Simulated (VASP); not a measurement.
Input of a VASP 6.6.1 run:

File INCAR:

```
SYSTEM = Hf8O17
  PREC = Accurate
  ENCUT = 520
  EDIFF = 1E-6
  ISMEAR = -1
  SIGMA = 0.01
  LREAL = .False.
  LASPH = .True.
  NELM = 120
  ALGO = Normal
  ISIF = 2
  LWAVE = .False.
  LCHARG = .True.
  GGA = PE
  LELF = .True.
  LVHAR = .True.
  NBANDS = 109
  NELECT = 184.0
  GGA_COMPAT = .False.
```

The input KPOINTS:

```
Automatic mesh
0
Gamma
  1 1 1
  0 0 0
```

File POSCAR:

```
Hf8O17
1.0
   -0.8928957600      5.2118650200      5.2772089100
    4.2682157100      0.0000000000      5.2721038500
    5.1611114700      5.2118650200     -0.0051050600
Hf O
8 17
Direct
    0.4289650883      0.2992190385     -0.0062231348
    0.9905356089      0.7400493496      0.4825341983
   -0.0313803653      0.7849954567      0.9584268220
    0.5039224207      0.3084801677      0.4329759796
    0.0612950433      0.2054578616      0.5030169619
    0.5163863920      0.7612003989      1.0035969479
    0.5246383269      0.7307965137      0.5318579521
    0.9663560958      0.2395536688      0.0479560516
    0.1172627674      0.8358887691      0.6286936197
    0.6189384693      0.3408772489      0.1120184886
    0.1099562387      0.4384788576      0.1324402921
    0.6116883185      0.9365660993      0.6077857039
    0.3828582825      0.6684677365      0.8631567189
    0.8934683696      0.1508826664      0.3708727011
    0.3787091489      0.0754175646      0.3487770744
    0.8699279131      0.5910673471      0.8704638593
    0.2840928602      0.0926971200     -0.0107312144
    0.8244624934      0.5230119472      0.5441888383
    0.0074842172      0.1094248996      0.8227546673
    0.6283425568      0.6069331591      0.2767027546
    0.1950071999      0.3776540935      0.5571596319
    0.6682769546      0.9902860238      0.9464839742
    0.4778631199      0.4000764382      0.6730663415
    0.8991156073      0.8938462252      0.2066614951
    0.2777450156      0.6914570546      0.2650058019
```

Potentials or basis: VASP PAW PBE potentials, release 64 (Hf_pv, O).

Run with:

```bash
$ cat potpaw_PBE.64/Hf_pv/POTCAR potpaw_PBE.64/O/POTCAR > POTCAR
$ mpirun -np 1 vasp_gam > vasp.out
```

Task: Predict the largest force.

Result: 0.229 eV/Å.

Forces in eV/Å, atoms in the order of the input:
```
Hf  -0.032 -0.020 -0.029
Hf  -0.096 -0.013  0.003
Hf   0.086 -0.075  0.061
Hf   0.151 -0.142  0.098
Hf   0.093  0.058  0.025
Hf   0.070  0.029 -0.008
Hf  -0.006  0.077  0.014
Hf  -0.027  0.013 -0.044
O    0.049 -0.044 -0.014
O   -0.001  0.016 -0.017
O   -0.099 -0.080  0.058
O   -0.050 -0.116 -0.009
O   -0.065  0.069  0.024
O   -0.073  0.012  0.056
O    0.068 -0.016 -0.047
O    0.058  0.020  0.001
O    0.050  0.076 -0.085
O    0.012 -0.057  0.058
O   -0.001 -0.014 -0.060
O    0.057 -0.030 -0.006
O   -0.016 -0.028 -0.060
O    0.005  0.028 -0.036
O    0.003 -0.033  0.022
O   -0.125  0.102  0.083
O   -0.112  0.168 -0.090
```

Caveat: the k points lie up to 1.11 Å⁻¹ apart, too coarse for converged energies, forces and pressures; the cell carries a net charge on a neutralising background, which shifts energy and pressure.

The PBE single point behind this (25 atoms in its input) took 73 s on one MPI rank of Intel Xeon (Emerald Rapids). The host was shared with other jobs.
